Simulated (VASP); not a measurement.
# Li15O8 (a cell with a defect) in VASP: further runs

The runs below take Li15O8 (a cell with a defect) through single point, with PBE.

All numbers are computed with VASP 6.6.1; they aren't measurements. Logs are shortened: lines on timing, memory, paths and dates and some standing lists are left out, and cuts for length are marked.

### Step 1. The cell of the first run

The cell holds a defect, 23 atoms: a = 6.542 Å, b = 6.542 Å, c = 6.542 Å, α = 60.00°, β = 60.00°, γ = 60.00°.

### Step 2. Single point, PBE

File INCAR:

```
SYSTEM = Li15O8
ALGO = Normal
EDIFF = 1E-6
ENCUT = 650
GGA = PE
GGA_COMPAT = .FALSE.
ISIF = 2
ISMEAR = 0
LASPH = .TRUE.
LCHARG = .TRUE.
LELF = .TRUE.
LREAL = .FALSE.
LVHAR = .TRUE.
LWAVE = .FALSE.
NBANDS = 64
NELECT = 94.0
NELM = 120
PREC = Accurate
SIGMA = 0.05
```

File KPOINTS:

```
k-points
0
G
  4 4 4
  0 0 0
```

File POSCAR:

```
Li15O8
1.0
   -4.6257010038     -4.6257010038      0.0000000000
   -4.6257010038      0.0000000000     -4.6257010038
    0.0000000000     -4.6257010038     -4.6257010038
Li O
15 8
Direct
    0.8743422882      0.3756576568      0.3756576568
    0.3852322056      0.8740902183      0.3708406571
    0.8698368089      0.8740902183      0.3708408733
    0.3852322056      0.3708406571      0.8740902183
    0.8698368089      0.3708408733      0.8740902183
    0.3751725411      0.8748276200      0.8748276200
    0.8622051007      0.8877947357      0.8877947357
    0.1253433803      0.1246567816      0.1246567816
    0.5350943561      0.2149056974      0.2149056974
    0.1369669158      0.6164146791      0.1367987251
    0.6098194625      0.6164145710      0.1367990494
    0.1369669158      0.1367987251      0.6164146791
    0.6098194625      0.1367990494      0.6164145710
    0.1434572834      0.6065429862      0.6065429862
    0.6254285562      0.6245713888      0.6245713888
    0.5006811936      0.5169585103     -0.0183207907
    1.0008679757      0.4967508704      0.0015132841
    0.4913091006      1.0007834480      0.0007834488
    1.0071241086      1.0007834480      0.0007834488
    0.5087561859      0.5023093793      0.5023093793
    0.9866251615      0.5023093793      0.5023093793
    0.5006811936      0.9816792085      0.5169585103
    1.0008679757      1.0015132833      0.4967508704
```

Potentials or basis: VASP PAW PBE potentials, release 64 (Li_sv, O).

Launch:

```sh
$ cat potpaw_PBE.64/Li_sv/POTCAR potpaw_PBE.64/O/POTCAR > POTCAR
$ mpirun -np 1 vasp_std > vasp.out
```

OUTCAR:

```text
SYSTEM = Li15O8
   EDIFF = 1E-6
   ENCUT = 650
   GGA = PE
   ISIF = 2
   ISMEAR = 0
   LASPH = .TRUE.
   LREAL = .FALSE.
   NELECT = 94.0
   NELM = 120
   PREC = Accurate

 ion  position               nearest neighbor table
   1  0.874  0.376  0.376-  20 1.95  21 1.95  17 2.00  23 2.00  15 2.30   8 2.32  13 2.33  11 2.33
                            10 2.33  12 2.33
   2  0.385  0.874  0.371-  22 1.98  18 1.98  20 1.99  23 2.05  11 2.28  15 2.29   8 2.34  12 2.35
                            14 2.36   9 2.43
   3  0.870  0.874  0.371-  22 1.98  19 1.98  21 1.99  23 2.05  10 2.28  15 2.29   8 2.34  13 2.35
                            14 2.36   9 2.43
   4  0.385  0.371  0.874-  16 1.98  18 1.98  20 1.99  17 2.05  13 2.28  15 2.29   8 2.34  10 2.35
                            14 2.36   9 2.43
   5  0.870  0.371  0.874-  16 1.98  19 1.98  21 1.99  17 2.05  12 2.28  15 2.29   8 2.34  11 2.35
                            14 2.36   9 2.43
   6  0.375  0.875  0.875-  16 1.91  22 1.91  18 1.97  19 1.97  11 2.30  13 2.30  12 2.30  10 2.30
                             8 2.31  15 2.32
   7  0.862  0.888  0.888-  18 1.98  19 1.98  17 2.09  23 2.09  11 2.43  13 2.43  12 2.43  10 2.43
                            14 2.60
   8  0.125  0.125  0.125-  18 1.95  19 1.95  23 1.99  17 1.99   6 2.31   1 2.32   4 2.34   2 2.34
                             5 2.34   3 2.34
   9  0.535  0.215  0.215-  16 1.78  22 1.78   3 2.43   5 2.43   4 2.43   2 2.43
  10  0.137  0.616  0.137-  16 1.95  21 1.96  19 2.05  17 2.09   3 2.28   6 2.30   1 2.33   4 2.35
                             7 2.43
  11  0.610  0.616  0.137-  16 1.95  20 1.96  18 2.05  17 2.09   2 2.28   6 2.30   1 2.33   5 2.35
                             7 2.43
  12  0.137  0.137  0.616-  22 1.95  21 1.96  19 2.05  23 2.09   5 2.28   6 2.30   1 2.33   2 2.35
                             7 2.43
  13  0.610  0.137  0.616-  22 1.95  20 1.96  18 2.05  23 2.09   4 2.28   6 2.30   1 2.33   3 2.35
                             7 2.43
  14  0.143  0.607  0.607-  20 1.96  21 1.96  23 2.11  17 2.11   2 2.36   4 2.36   3 2.36   5 2.36
                             7 2.60
  15  0.625  0.625  0.625-  22 1.91  16 1.91  20 1.93  21 1.93   3 2.29   5 2.29   4 2.29   2 2.29
                             1 2.30   6 2.32
  16  0.501  0.517  0.982-   9 1.78  15 1.91   6 1.91  11 1.95  10 1.95   5 1.98   4 1.98
  17  0.001  0.497  0.002-   8 1.99   1 2.00   4 2.05   5 2.05  10 2.09  11 2.09   7 2.09  14 2.11

  18  0.491  0.001  0.001-   8 1.95   6 1.97   2 1.98   4 1.98   7 1.98  11 2.05  13 2.05
  19  0.007  0.001  0.001-   8 1.95   6 1.97   3 1.98   5 1.98   7 1.98  10 2.05  12 2.05
  20  0.509  0.502  0.502-  15 1.93   1 1.95  13 1.96  11 1.96  14 1.96   2 1.99   4 1.99
  21  0.987  0.502  0.502-  15 1.93   1 1.95  12 1.96  10 1.96  14 1.96   3 1.99   5 1.99
  22  0.501  0.982  0.517-   9 1.78  15 1.91   6 1.91  13 1.95  12 1.95   3 1.98   2 1.98
  23  0.001  0.002  0.497-   8 1.99   1 2.00   2 2.05   3 2.05  12 2.09  13 2.09   7 2.09  14 2.11

  LATTYP: Found a face centered cubic cell.
 ALAT       =     9.2514020076

  Lattice vectors:

 A1 = (  -4.6257010038,  -4.6257010038,   0.0000000000)
 A2 = (  -4.6257010038,   0.0000000000,  -4.6257010038)
 A3 = (   0.0000000000,  -4.6257010038,  -4.6257010038)

Analysis of symmetry for initial positions (statically):
=====================================================================
 Subroutine PRICEL returns:
 Original cell was already a primitive cell.

 Routine SETGRP: Setting up the symmetry group for a
 face centered cubic supercell.

 Subroutine GETGRP returns: Found  4 space group operations
 (whereof  2 operations were pure point group operations)
 out of a pool of 48 trial point group operations.

The static configuration has the point symmetry C_1h.
 The point group associated with its full space group is C_2v.

Analysis of symmetry for dynamics (positions and initial velocities):
=====================================================================
 Subroutine PRICEL returns:
 Original cell was already a primitive cell.

 Routine SETGRP: Setting up the symmetry group for a
 face centered cubic supercell.

 Subroutine GETGRP returns: Found  4 space group operations
 (whereof  2 operations were pure point group operations)
 out of a pool of 48 trial point group operations.

The dynamic configuration has the point symmetry C_1h.
 The point group associated with its full space group is C_2v.

 Subroutine INISYM returns: Found  4 space group operations
 (whereof  2 operations are pure point group operations),
 and found     1 'primitive' translations

----------------------------------------------------------------------------------------

                                     Primitive cell

  volume of cell :     197.9533

  direct lattice vectors                    reciprocal lattice vectors
    -4.625701004 -4.625701004  0.000000000    -0.108091725 -0.108091725  0.108091725
[... 84 lines left out ...]
   EDIFF  = 0.1E-05   stopping-criterion for ELM
   LREAL  =      F    real-space projection
   EDIFFG = 0.1E-04   stopping-criterion for IOM
   NSW    =      0    number of steps for IOM
   IBRION =     -1    ionic relax: 0-MD 1-quasi-New 2-CG
   NFREE  =      0    steps in history (QN), initial steepest desc. (CG)
   ISIF   =      2    stress and relaxation
   ISYM   =      2    0-nonsym 1-usesym 2-fastsym
   POTIM  = 0.5000    time-step for ionic-motion
   TEBEG  =    0.0;   TEEND  =   0.0 temperature during run
   PSTRESS=    0.0 pullay stress
   NELECT =      94.0000    total number of electrons
   NUPDOWN=      -1.0000    fix difference up-down
   EMIN   =  10.00;   EMAX   =-10.00  energy-range for DOS
   EFERMI =   0.00;   METHOD = LEGACY
   ISMEAR =     0;   SIGMA  =   0.05  broadening in eV -4-tet -1-fermi 0-gaus
   EFERMI_NEDOS =   21; number of points for ismear=-14 and -15
   IALGO  =     38    algorithm
   IMIX   =      4    mixing-type and parameters
     AMIX     =   0.40;   BMIX     =  1.00
     AMIX_MAG =   1.60;   BMIX_MAG =  1.00
  volume/ion in A,a.u.               =       8.61        58.08
  Fermi-wavevector in a.u.,A,eV,Ry     =   1.277213  2.413582 22.194807  1.631272
  Thomas-Fermi vector in A             =   2.409825
   LORBIT       =      0    0 simple, 1 ext, 2 COOP (PROOUT), +10 PAW based schemes
   GGA     = PE    functional components
   LHFCALC =     F    Hartree Fock is set to
   AEXX    =    0.0000 exact exchange contribution
   IVDW    =     0    specifies the selected vdW correction
   LEPSILON=     F    determine dielectric tensor
   LRPA    =     F    only Hartree local field effects (RPA)
 non-spin polarized calculation
 Gauss-broadening in eV      SIGMA  =   0.05
  energy-cutoff  :      650.00
  volume of cell :      197.95
 maximum number of plane-waves:      7462
   NGX = 27   NGY = 27   NGZ = 27

 number of electron      93.9999977 magnetization

 Free energy of the ion-electron system (eV)
  ---------------------------------------------------
  ext. energy  EPLUGINS =         0.00000000
  ---------------------------------------------------
  free energy    TOTEN  =      -108.18836085 eV

  energy without entropy =     -108.18836085  energy(sigma->0) =     -108.18836085

 E-fermi :   1.4267     XC(G=0):  -9.6429

 val. band max:        1.1464627103   @ k =   0.0000   0.0000   0.0000
 cond. band min:       5.9635761065   @ k =   0.0000   0.0000   0.0000
 fundamental gap:      4.8171133962
 Fermi energy:         1.4266786657

 k-point     1 :       0.0000    0.0000    0.0000
  band No.  band energies     occupation
      1     -42.1220      2.00000
      2     -41.9944      2.00000
      3     -41.9623      2.00000
      4     -41.9222      2.00000
      5     -41.9213      2.00000
      6     -41.9078      2.00000
[... 51 lines left out ...]
     58      10.8146      0.00000
     59      10.8750      0.00000

 k-point     2 :       0.2500    0.0000    0.0000
  band No.  band energies     occupation
      1     -42.1206      2.00000
      2     -41.9888      2.00000
      3     -41.9593      2.00000
      4     -41.9413      2.00000
      5     -41.9354      2.00000
      6     -41.8999      2.00000
[... 987 lines left out ...]
      2     -41.9642      2.00000
      3     -41.9640      2.00000
      4     -41.9624      2.00000
      5     -41.9495      2.00000
      6     -41.8895      2.00000
[... 51 lines left out ...]
     58      11.7688      0.00000
     59      11.8566      0.00000
 [bands above 59 left out]

------------------------ aborting loop because EDIFF is reached ----------------------------------------

  FORCE on cell =-STRESS in cart. coord.  units (eV):
  Direction    XX          YY          ZZ          XY          YZ          ZX
  --------------------------------------------------------------------------------------
  -------------------------------------------------------------------------------------
  Total        5.8296509      5.8296509      4.3303227     -0.3468277     -0.0000000      0.0000000
  in kB       47.1835341     47.1835341     35.0483986     -2.8071246     -0.0000000      0.0000000
  external PRESSURE =      43.1384889 kB  Pullay stress =       0.0000000 kB

 VOLUME and BASIS-vectors are now :
 -----------------------------------------------------------------------------
  energy-cutoff  :      650.00
  volume of cell :      197.95
      direct lattice vectors                 reciprocal lattice vectors
    -4.625701004 -4.625701004  0.000000000    -0.108091725 -0.108091725  0.108091725
    -4.625701004  0.000000000 -4.625701004    -0.108091725  0.108091725 -0.108091725
     0.000000000 -4.625701004 -4.625701004     0.108091725 -0.108091725 -0.108091725

 POSITION                                       TOTAL-FORCE (eV/Angst)
 -----------------------------------------------------------------------------------
     -5.78213     -5.78213     -3.47536        -0.000000      0.000000     -0.018556
     -5.82525     -3.49737     -5.75868         0.044785     -0.001013     -0.019629
     -8.06689     -5.73900     -5.75868         0.001013     -0.044785     -0.019629
     -3.49737     -5.82525     -5.75868        -0.001013      0.044785     -0.019629
     -5.73900     -8.06689     -5.75868        -0.044785      0.001013     -0.019629
     -5.78213     -5.78213     -8.09338        -0.000000     -0.000000     -0.001498
[... 15 lines left out ...]
     -6.85696     -4.70730     -6.93225         0.003171     -0.003171     -0.025151
     -0.01101     -2.30184     -2.30482        -0.001867      0.001867     -0.012472
 -----------------------------------------------------------------------------------
    total drift:                               -0.001352     -0.001337     -0.000635

  FREE ENERGIE OF THE ION-ELECTRON SYSTEM (eV)
  ---------------------------------------------------
  free  energy   TOTEN  =      -108.1883608491 eV

  energy  without entropy=     -108.1883608491  energy(sigma->0) =     -108.18836085
```

Run time: 10 min. Hardware: 1 thread of Oxide Virtual Turin-like, shared host; peak memory 0.46 GiB.

What came out:

```yaml
Free_energy: -108.1884 eV
Largest_force: 0.360 eV/Å
```

Forces on the atoms (eV/Å):
```
Li   0.000  0.000 -0.019
Li   0.045 -0.001 -0.020
Li   0.001 -0.045 -0.020
Li  -0.001  0.045 -0.020
Li  -0.045  0.001 -0.020
Li   0.000  0.000 -0.001
Li   0.000  0.000  0.013
Li   0.000  0.000 -0.022
Li   0.000  0.000  0.360
Li   0.006 -0.024  0.000
Li   0.024 -0.006  0.000
Li  -0.024  0.006  0.000
Li  -0.006  0.024  0.000
Li   0.000  0.000 -0.003
Li   0.000  0.000 -0.028
O   -0.003  0.003 -0.025
O    0.002 -0.002 -0.012
O   -0.023 -0.023 -0.035
O    0.023  0.023 -0.035
O    0.000  0.000 -0.038
O    0.000  0.000 -0.038
O    0.003 -0.003 -0.025
O   -0.002  0.002 -0.012
```

Levels at points of the mesh, in eV from the Fermi level:
```csv
k point,band 45,band 46,band 47,band 48,band 49,band 50
"(0.00, 0.00, 0.00)",-0.36,-0.29,-0.28,4.54,4.64,4.81
"(0.50, 0.00, 0.00)",-0.50,-0.48,-0.46,5.84,6.02,6.22
"(0.00, 0.50, 0.00)",-0.52,-0.44,-0.42,5.90,6.02,6.17
"(0.50, 0.50, 0.00)",-0.71,-0.68,-0.59,5.54,5.66,6.68
"(0.00, 0.50, 0.50)",-0.75,-0.74,-0.57,5.66,5.77,6.39
```

Caveat: the cell carries a net charge on a neutralising background, which shifts energy and pressure; the cell is charged against a uniform background, so pressure and absolute levels hang on convention.

### Step 3. Single point, PBE

File INCAR:

```
SYSTEM = Li15O8
PREC = Accurate
ENCUT = 650
EDIFF = 1E-6
ISMEAR = 0
SIGMA = 0.05
LREAL = .FALSE.
LASPH = .TRUE.
NELM = 120
ALGO = Normal
ISIF = 2
LWAVE = .FALSE.
LCHARG = .FALSE.
GGA = PE
NELECT = 94.0
NBANDS = 64
GGA_COMPAT = .FALSE.
```

File KPOINTS:

```
Automatic mesh
0
G
  4 4 4
  0 0 0
```

File POSCAR:

```
Li15O8
1.0
   -4.6257010038     -4.6257010038      0.0000000000
   -4.6257010038      0.0000000000     -4.6257010038
    0.0000000000     -4.6257010038     -4.6257010038
Li O
15 8
Direct
    0.8746565108      0.3753434341      0.3753434341
    0.3901806447      0.8835854277      0.3632009502
    0.8630330834      0.8835854277      0.3632011664
    0.3901806447      0.3632009502      0.8835854277
    0.8630330834      0.3632011664      0.8835854277
    0.3745715511      0.8754286100      0.8754286100
    0.8565429319      0.8934569045      0.8934569045
    0.1256578191      0.1243423428      0.1243423428
    0.4649056431      0.2850944103      0.2850944103
    0.1301631903      0.6259096724      0.1291592344
    0.6147676855      0.6259097805      0.1291593424
    0.1301631903      0.1291592344      0.6259096724
    0.6147676855      0.1291593424      0.6259097805
    0.1377950065      0.6122050469      0.6122050469
    0.6248275662      0.6251723788      0.6251723788
    0.4993188055      0.5183208984     -0.0169584026
    0.9991321307      0.4984867154      0.0032491292
    0.4912437051      0.9976906195     -0.0023093797
    1.0133749449      0.9976906195     -0.0023093797
    0.5086910066      0.4992165508      0.4992165508
    0.9928759979      0.4992165508      0.4992165508
    0.4993188055      0.9830415966      0.5183208984
    0.9991321307      1.0032491283      0.4984867154
```

Potentials or basis: VASP PAW PBE potentials, release 64 (Li_sv, O).

Launch:

```sh
$ cat potpaw_PBE.64/Li_sv/POTCAR potpaw_PBE.64/O/POTCAR > POTCAR
$ mpirun -np 1 vasp_std > vasp.out
```

It took 12 min on 1 thread of Oxide Virtual Turin-like, shared host; peak memory 0.48 GiB.

It converged, with:

- Free energy: -108.1884 eV
- Largest force: 0.360 eV/Å

Forces on the atoms (eV/Å):
```
Li   0.000  0.000  0.022
Li  -0.025  0.006  0.000
Li  -0.006  0.025  0.000
Li   0.006 -0.025  0.000
Li   0.025 -0.006  0.000
Li   0.000  0.000  0.028
Li   0.000  0.000  0.003
Li   0.000  0.000  0.019
Li   0.000  0.000 -0.360
Li  -0.001  0.045  0.020
Li  -0.045  0.001  0.020
Li   0.045 -0.001  0.020
Li   0.001 -0.045  0.020
Li   0.000  0.000 -0.013
Li   0.000  0.000  0.001
O   -0.003  0.003  0.025
O    0.002 -0.002  0.012
O    0.000  0.000  0.038
O    0.000  0.000  0.038
O    0.023  0.023  0.035
O   -0.023 -0.023  0.035
O    0.003 -0.003  0.025
O   -0.002  0.002  0.012
```

Levels at points of the mesh, in eV from the Fermi level:
```tsv
k point	band 43	band 44	band 45	band 46	band 47	band 48	band 49	band 50	band 51	band 52
(0.00, 0.00, 0.00)	-0.68	-0.57	-0.37	-0.30	-0.29	4.53	4.63	4.80	4.88	7.70
(0.50, 0.00, 0.00)	-1.02	-0.75	-0.52	-0.49	-0.48	5.82	6.01	6.21	6.50	6.55
(0.00, 0.50, 0.00)	-1.01	-0.58	-0.53	-0.45	-0.43	5.89	6.01	6.16	6.45	6.56
(0.50, 0.50, 0.00)	-0.83	-0.79	-0.72	-0.69	-0.60	5.53	5.65	6.67	6.89	7.24
(0.00, 0.50, 0.50)	-0.95	-0.81	-0.77	-0.75	-0.58	5.65	5.76	6.38	6.89	7.11
```

Caveat: the cell carries a net charge on a neutralising background, which shifts energy and pressure; the cell is charged against a uniform background, so pressure and absolute levels hang on convention.

### Step 4. Single point, PBE

File INCAR:

```
ALGO = Normal
EDIFF = 1E-6
ENCUT = 650
GGA = PE
GGA_COMPAT = F
ISIF = 2
ISMEAR = 0
LASPH = T
LCHARG = F
LREAL = F
LWAVE = F
NBANDS = 64
NELECT = 94.0
NELM = 120
PREC = Accurate
SIGMA = 0.05
```

File KPOINTS:

```
k-points
0
Gamma
  4 4 4
```

File POSCAR:

```
Li15O8
1.0
   -4.6257010038     -4.6257010038      0.0000000000
   -4.6257010038      0.0000000000     -4.6257010038
    0.0000000000     -4.6257010038     -4.6257010038
Li O
15 8
Direct
    0.8749433862      0.3750565587      0.3750565587
    0.3928033823      0.8900547175      0.3586665024
    0.8584755039      0.8900547175      0.3586667185
    0.3928033823      0.3586665024      0.8900547175
    0.8584755039      0.3586667185      0.8900547175
    0.3746275426      0.8753726185      0.8753726185
    0.8544046614      0.8955951750      0.8955951750
    0.1262483242      0.1237518377      0.1237518377
    0.4303392066      0.3196608468      0.3196608468
    0.1281967856      0.6282729899      0.1253656472
    0.6181644680      0.6282729899      0.1253658634
    0.1281966775      0.1253657553      0.6282728818
    0.6181644680      0.1253658634      0.6282729899
    0.1332028377      0.6167972157      0.6167972157
    0.6238263125      0.6261736324      0.6261736324
    0.4975726918      0.5167931300     -0.0119384067
    0.9985096305      0.4989228656      0.0040577633
    0.4922731707      0.9963913569     -0.0036086422
    1.0149438963      0.9963914650     -0.0036085341
    0.5076374366      0.4977935232      0.4977935232
    0.9967754068      0.4977935232      0.4977935232
    0.4975726918      0.9880615924      0.5167931300
    0.9985096305      1.0040577625      0.4989228656
```

Launch:

```sh
$ cat potpaw_PBE.64/Li_sv/POTCAR potpaw_PBE.64/O/POTCAR > POTCAR
$ mpirun -np 1 vasp_std > vasp.out
```

It took 11 min on 1 thread of Oxide Virtual Turin-like, shared host; peak memory 0.47 GiB.

Results (log left out):

```
Free energy   : -108.3326 eV
Largest force : 0.377 eV/Å
```

Forces on the atoms (eV/Å):
```
Li   0.000  0.000  0.023
Li  -0.036  0.009  0.000
Li  -0.009  0.036  0.000
Li   0.009 -0.036  0.000
Li   0.036 -0.009  0.000
Li   0.000  0.000  0.027
Li   0.000  0.000  0.012
Li   0.000  0.000  0.024
Li   0.000  0.000 -0.377
Li   0.005  0.035  0.028
Li  -0.035 -0.005  0.028
Li   0.035  0.005  0.028
Li  -0.005 -0.035  0.028
Li   0.000  0.000 -0.030
Li   0.000  0.000  0.004
O    0.014 -0.014  0.014
O    0.000  0.000  0.019
O   -0.002 -0.002  0.036
O    0.002  0.002  0.036
O    0.025  0.025  0.033
O   -0.025 -0.025  0.033
O   -0.014  0.014  0.014
O    0.000  0.000  0.019
```

Levels at points of the mesh, in eV from the Fermi level:
```tsv
k point	band 45	band 46	band 47	band 48	band 49	band 50
(0.00, 0.00, 0.00)	-0.37	-0.32	-0.31	4.62	4.68	4.76
(0.50, 0.00, 0.00)	-0.55	-0.51	-0.48	5.98	6.12	6.23
(0.00, 0.50, 0.00)	-0.55	-0.48	-0.46	5.99	6.17	6.21
(0.50, 0.50, 0.00)	-0.72	-0.70	-0.65	5.59	5.71	6.73
(0.00, 0.50, 0.50)	-0.77	-0.75	-0.62	5.64	5.75	6.59
```

Caveat: the cell carries a net charge on a neutralising background, which shifts energy and pressure; the cell is charged against a uniform background, so pressure and absolute levels hang on convention.
